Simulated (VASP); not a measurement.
A run of VASP 6.6.1 is set up as follows.

File INCAR:

```
PREC = Accurate
ENCUT = 520
EDIFF = 1E-6
ISMEAR = -1
SIGMA = 0.03
LREAL = False
LASPH = True
NELM = 150
ALGO = Normal
ISIF = 2
LWAVE = False
LCHARG = False
MAGMOM = 0 0 0
LORBIT = 11
LSORBIT = True
GGA_COMPAT = False
LORBMOM = True
GGA = PE
NBANDS = 16
```

KPOINTS

```
Automatic mesh
0
Gamma
  13 13 13
```

Contents of POSCAR:

```
As
1.0
    2.7293015630      0.0000000000      0.0000000000
    0.0000000000      2.7293015630      0.0000000000
    0.0000000000      0.0000000000      2.7293015630
As
1
Direct
    0.0000000000      0.0000000000      0.0000000000
```

Potentials or basis: VASP PAW PBE potentials, release 64 (As).

Run with:

```console
$ cat potpaw_PBE.64/As/POTCAR > POTCAR
$ mpirun -np 1 vasp_ncl > vasp.out
```

Task: Predict the net moment.

Result: 0.00 μB per cell.

Task: What does it give for the pressure?

Result: 0.2 GPa.

Moments on the atoms (μB; x, y, z):
```
As  0.00 0.00 0.00
```

Cost: the PBE single point with spin-orbit coupling behind this took 22 s of wall time on one MPI rank of Intel Xeon Platinum 8488C (Sapphire Rapids). The host was shared with other jobs.
